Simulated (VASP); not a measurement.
A run of VASP 6.6.1:

Contents of INCAR:

```
SYSTEM = S
ALGO     = Normal         ! electronic algorithm
EDIFF    = 1E-6           ! SCF threshold, eV
ENCUT    = 520            ! plane-wave cutoff, eV
GGA      = PE             ! functional
ISIF     = 2              ! what is computed and relaxed
ISMEAR   = 0              ! smearing method
LASPH    = .TRUE.         ! aspherical terms in the spheres
LCHARG   = .FALSE.        ! write CHGCAR
LREAL    = Auto         
LUSENCCL = .FALSE.      
LWAVE    = .FALSE.        ! write WAVECAR
NBANDS   = 118            ! bands
NELM     = 100            ! most SCF steps
PREC     = Accurate       ! precision mode
SIGMA    = 0.05           ! smearing width, eV
```

File KPOINTS:

```
k-points
0
G
  4 4 4
  0 0 0
```

Contents of POSCAR:

```
S
1.0
    0.0000000000      7.4589048301     12.7236896625
    6.2400037916      0.0000000000     12.7236896625
    6.2400037916      7.4589048301      0.0000000000
S
32
Direct
    0.0838871358      0.2518316245      0.2801213211
    0.3841599186      0.2801213211      0.2518316245
    0.2801213211      0.3841599186      0.0838871358
    0.2518316245      0.0838871358      0.3841599186
    0.1661128642      0.9981683755      0.9698786789
    0.8658400814      0.9698786789      0.9981683755
    0.9698786789      0.8658400814      0.1661128642
    0.9981683755      0.1661128642      0.8658400814
    0.3342046145      0.4313336367      0.3528942316
    0.8815675172      0.3528942316      0.4313336367
    0.3528942316      0.8815675172      0.3342046145
    0.4313336367      0.3342046145      0.8815675172
    0.9157953855      0.8186663633      0.8971057684
    0.3684324828      0.8971057684      0.8186663633
    0.8971057684      0.3684324828      0.9157953855
    0.8186663633      0.9157953855      0.3684324828
    0.5074760933      0.4017107033      0.2623837162
    0.8284294872      0.2623837162      0.4017107033
    0.2623837162      0.8284294872      0.5074760933
    0.4017107033      0.5074760933      0.8284294872
    0.7425239067      0.8482892967      0.9876162838
    0.4215705128      0.9876162838      0.8482892967
    0.9876162838      0.4215705128      0.7425239067
    0.8482892967      0.7425239067      0.4215705128
    0.4556859743      0.5551366794      0.0979331469
    0.8912441994      0.0979331469      0.5551366794
    0.0979331469      0.8912441994      0.4556859743
    0.5551366794      0.4556859743      0.8912441994
    0.7943140257      0.6948633206      0.1520668531
    0.3587558006      0.1520668531      0.6948633206
    0.1520668531      0.3587558006      0.7943140257
    0.6948633206      0.7943140257      0.3587558006
```

Potentials or basis: VASP PAW PBE potentials, release 64 (S).

Launch:

```console
$ cat potpaw_PBE.64/S/POTCAR > POTCAR
$ mpirun -np 1 vasp_std > vasp.out
```

Hardware: 1 × NVIDIA H100 80GB with 1 thread of AMD EPYC 7R13 Processor (Zen 3) (shared host).

Question: How long does it take, and how much memory?

Answer: It took 4.8 min on 1 × NVIDIA H100 80GB with 1 thread of AMD EPYC 7R13 Processor (Zen 3) (shared host), peak memory 2.9 GiB. Counts: scf iterations 14, k points 18.
